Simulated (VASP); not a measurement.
# N (P6_3/mmc) in VASP: notebook

The runs below take N through single point, with r2SCAN.

Everything below comes from runs of VASP 6.6.1. Logs are shortened: lines on timing, memory, paths and dates and some standing lists are left out, and cuts for length are marked.

### 1 The cell of the first run

Symmetry: P6_3/mmc, No. 194, hexagonal system. Conventional cell: a = 3.484 Å, b = 3.484 Å, c = 6.126 Å, α = 90.00°, β = 90.00°, γ = 120.00°. Within 4.6 Å of N (site symmetry -6m2) lie 12 N at 3.48 to 3.66 Å.

### 2 Single point, r2SCAN, collinear spin, ferromagnetic start (strain -0.040 along x and y, +0.040 along z)

Contents of POSCAR:

```
N
1.0
    3.4838415837      0.0000000000      0.0000000000
   -1.7419207918      3.0170953142      0.0000000000
    0.0000000000      0.0000000000      6.1256000000
N
2
Direct
    0.3333333333      0.6666666667      0.2500000000
    0.6666666667      0.3333333333      0.7500000000
```

Contents of INCAR.step1:

```
SYSTEM = N
ALGO = Normal
EDIFF = 1E-4
ENCUT = 520
GGA = PE
ISMEAR = 0
ISPIN = 2
LASPH = .True.
LCHARG = .False.
LREAL = .False.
LWAVE = .True.
MAGMOM = 3.2 3.2
NBANDS = 16
NELM = 150
PREC = Accurate
SIGMA = 0.05
```

Contents of INCAR.step2:

```
SYSTEM = N
ALGO = Normal
EDIFF = 1E-6
ENCUT = 520
ISIF = 2
ISMEAR = 0
ISPIN = 2
ISTART = 1
LASPH = .True.
LCHARG = .False.
LMIXTAU = .True.
LORBIT = 11
LREAL = .False.
LWAVE = .False.
MAGMOM = 3.2 3.2
METAGGA = R2SCAN
NBANDS = 16
NELM = 150
PREC = Accurate
SIGMA = 0.05
```

Contents of KPOINTS:

```
k-points
0
Gamma
  6 6 4
  0 0 0
```

Potentials or basis: VASP PAW PBE potentials, release 64 (N).

Launch:

```bash
$ cat potpaw_PBE.64/N/POTCAR > POTCAR
$ cp INCAR.step1 INCAR
$ mpirun -np 1 vasp_std > vasp.out
$ cp INCAR.step2 INCAR
$ mpirun -np 1 vasp_std > vasp.out
```

OUTCAR:

```text
SYSTEM = N
   EDIFF = 1E-6
   ENCUT = 520
   ISIF = 2
   ISMEAR = 0
   ISPIN = 2
   ISTART = 1
   LASPH = .True.
   LORBIT = 11
   LREAL = .False.
   METAGGA = R2SCAN
   NELM = 150
   PREC = Accurate

 ion  position               nearest neighbor table
   1  0.333  0.667  0.250-
   2  0.667  0.333  0.750-

  LATTYP: Found a hexagonal cell.
 ALAT       =     3.4838415837
 C/A-ratio  =     1.7582889040

  Lattice vectors:

 A1 = (   3.4838415837,   0.0000000000,   0.0000000000)
 A2 = (  -1.7419207918,   3.0170953142,   0.0000000000)
 A3 = (   0.0000000000,   0.0000000000,   6.1256000000)

Analysis of symmetry for initial positions (statically):
=====================================================================
 Subroutine PRICEL returns:
 Original cell was already a primitive cell.

 Routine SETGRP: Setting up the symmetry group for a
 hexagonal supercell.

 Subroutine GETGRP returns: Found 24 space group operations
 (whereof 12 operations were pure point group operations)
 out of a pool of 24 trial point group operations.

The static configuration has the point symmetry D_3d.
 The point group associated with its full space group is D_6h.

Analysis of symmetry for dynamics (positions and initial velocities):
=====================================================================
 Subroutine PRICEL returns:
 Original cell was already a primitive cell.

 Routine SETGRP: Setting up the symmetry group for a
 hexagonal supercell.

 Subroutine GETGRP returns: Found 24 space group operations
 (whereof 12 operations were pure point group operations)
 out of a pool of 24 trial point group operations.

The dynamic configuration has the point symmetry D_3d.
 The point group associated with its full space group is D_6h.

Analysis of structural, dynamic, and magnetic symmetry:
=====================================================================
 Subroutine PRICEL returns:
 Original cell was already a primitive cell.

 Routine SETGRP: Setting up the symmetry group for a
 hexagonal supercell.

 Subroutine GETGRP returns: Found 24 space group operations
 (whereof 12 operations were pure point group operations)
 out of a pool of 24 trial point group operations.

The overall configuration has the point symmetry D_3d.
 The point group associated with its full space group is D_6h.

 Subroutine INISYM returns: Found 24 space group operations
 (whereof 12 operations are pure point group operations),
[... 116 lines left out ...]
   LORBIT       =     11    0 simple, 1 ext, 2 COOP (PROOUT), +10 PAW based schemes
   METAGGA = R2SCAN    functional components
   LHFCALC =     F    Hartree Fock is set to
   AEXX    =    0.0000 exact exchange contribution
   IVDW    =     0    specifies the selected vdW correction
   LEPSILON=     F    determine dielectric tensor
   LRPA    =     F    only Hartree local field effects (RPA)
 spin polarized calculation
 Gauss-broadening in eV      SIGMA  =   0.05
  energy-cutoff  :      520.00
  volume of cell :       64.39
 maximum number of plane-waves:      1762
 NGX is ok and might be reduce to    28

 number of electron      10.0000000 magnetization       5.9999999

 Free energy of the ion-electron system (eV)
  ---------------------------------------------------
  ext. energy  EPLUGINS =         0.00000000
  ---------------------------------------------------
  free energy    TOTEN  =        -8.86460605 eV

  energy without entropy =       -8.86460605  energy(sigma->0) =       -8.86460605

 E-fermi :  -5.5998     XC(G=0):  -5.4931

 val. band max:       -5.8076717401   @ k =   0.0000   0.0000   0.0000
 cond. band min:      -2.0819835279   @ k =   0.0000   0.0000   0.0000
 fundamental gap:      3.7256882121
 Fermi energy:        -5.5997689257

 spin component 1

 k-point     1 :       0.0000    0.0000    0.0000
  band No.  band energies     occupation
      1     -19.1706      1.00000
      2     -18.9205      1.00000
      3      -7.1397      1.00000
      4      -5.9569      1.00000
      5      -5.8972      1.00000
      6      -5.8972      1.00000
[... 375 lines left out ...]
      2     -18.7579      1.00000
      3      -6.8002      1.00000
      4      -6.8002      1.00000
      5      -6.6371      1.00000
      6      -6.6371      1.00000
[... 8 lines left out ...]
     15      13.2913      0.00000
     16      13.2913      0.00000
 Fermi energy:        -5.5997689257

 spin component 2

 k-point     1 :       0.0000    0.0000    0.0000
  band No.  band energies     occupation
      1     -13.2298      1.00000
      2     -12.7841      1.00000
      3      -2.0820      0.00000
      4       0.1578      0.00000
      5       0.2475      0.00000
      6       0.2475      0.00000
[... 376 lines left out ...]
      3      -1.4006      0.00000
      4      -1.4006      0.00000
      5      -1.1173      0.00000
      6      -1.1173      0.00000
[... 8 lines left out ...]
     15      15.8646      0.00000
     16      15.8646      0.00000

------------------------ aborting loop because EDIFF is reached ----------------------------------------

  FORCE on cell =-STRESS in cart. coord.  units (eV):
  Direction    XX          YY          ZZ          XY          YZ          ZX
  --------------------------------------------------------------------------------------
  -------------------------------------------------------------------------------------
  Total        0.1603613      0.1603613      0.0339442      0.0000000     -0.0000000     -0.0000000
  in kB        3.9903784      3.9903784      0.8446567      0.0000000     -0.0000000     -0.0000000
  external PRESSURE =       2.9418045 kB  Pullay stress =       0.0000000 kB

 VOLUME and BASIS-vectors are now :
 -----------------------------------------------------------------------------
  energy-cutoff  :      520.00
  volume of cell :       64.39
      direct lattice vectors                 reciprocal lattice vectors
     3.483841584  0.000000000  0.000000000     0.287039458  0.165722308  0.000000000
    -1.741920792  3.017095314  0.000000000     0.000000000  0.331444617  0.000000000
     0.000000000  0.000000000  6.125600000     0.000000000  0.000000000  0.163249314

 POSITION                                       TOTAL-FORCE (eV/Angst)
 -----------------------------------------------------------------------------------
     -0.00000      2.01140      1.53140        -0.000000      0.000000      0.000000
      1.74192      1.00570      4.59420         0.000000      0.000000      0.000000
 -----------------------------------------------------------------------------------
    total drift:                                0.000000     -0.000000      0.000000

  FREE ENERGIE OF THE ION-ELECTRON SYSTEM (eV)
  ---------------------------------------------------
  free  energy   TOTEN  =        -8.8646060517 eV

  energy  without entropy=       -8.8646060517  energy(sigma->0) =       -8.86460605

 total charge

# of ion       s       p       d       tot
------------------------------------------
    1        1.359   1.941   0.000   3.300
    2        1.359   1.941   0.000   3.300
--------------------------------------------------
tot          2.718   3.882   0.000   6.599

 magnetization (x)

# of ion       s       p       d       tot
------------------------------------------
    1        0.051   1.941   0.000   1.992
    2        0.051   1.941   0.000   1.992
--------------------------------------------------
tot          0.102   3.881   0.000   3.983
```

Wall time 94 s (1 thread of Intel Xeon Platinum 8488C (Sapphire Rapids), shared host); peak memory 0.23 GiB.

Results:

- Free energy: -8.8646 eV
- Pressure: 0.3 GPa
- Band gap on the k mesh: 3.73 eV
- Net moment: 6.00 μB per cell
- Site moments: N +1.99 μB
- Valence electrons inside the program's atomic spheres: N 3.30

Levels at points of the mesh, in eV from the valence-band top:
Spin up:
| k point | band 5 | band 6 | band 7 | band 8 | band 9 | band 10 | band 11 | band 12 |
| --- | --- | --- | --- | --- | --- | --- | --- | --- |
| (0.00, 0.00, 0.00) | -0.09 | -0.09 | 0.00 | 0.00 | 8.35 | 12.23 | 12.35 | 18.92 |
| (0.50, 0.00, 0.00) | -0.68 | -0.37 | -0.34 | -0.18 | 12.25 | 12.38 | 13.00 | 14.68 |
| (0.00, 0.00, 0.50) | -0.04 | -0.04 | -0.04 | -0.04 | 9.64 | 9.64 | 15.58 | 15.58 |
| (0.50, 0.00, 0.50) | -0.39 | -0.39 | -0.27 | -0.27 | 12.23 | 12.23 | 13.56 | 13.56 |
Spin down:
```csv
k point,band 1,band 2,band 3,band 4,band 5
"(0.00, 0.00, 0.00)",-7.42,-6.98,3.73,5.97,6.06
"(0.50, 0.00, 0.00)",-6.84,-6.70,3.89,4.32,4.97
"(0.00, 0.00, 0.50)",-7.21,-7.21,4.70,4.70,6.13
"(0.50, 0.00, 0.50)",-6.77,-6.77,3.91,3.91,5.54
```

Caveat: the cell differs from its parent crystal (strain -0.040 along x and y, +0.040 along z); the nearest neighbours stand farther apart than a usual bond; the PAW data sets were made with another functional, which shifts forces and pressure a little. A k mesh can miss the band edges.

[end of part 1 of 2]
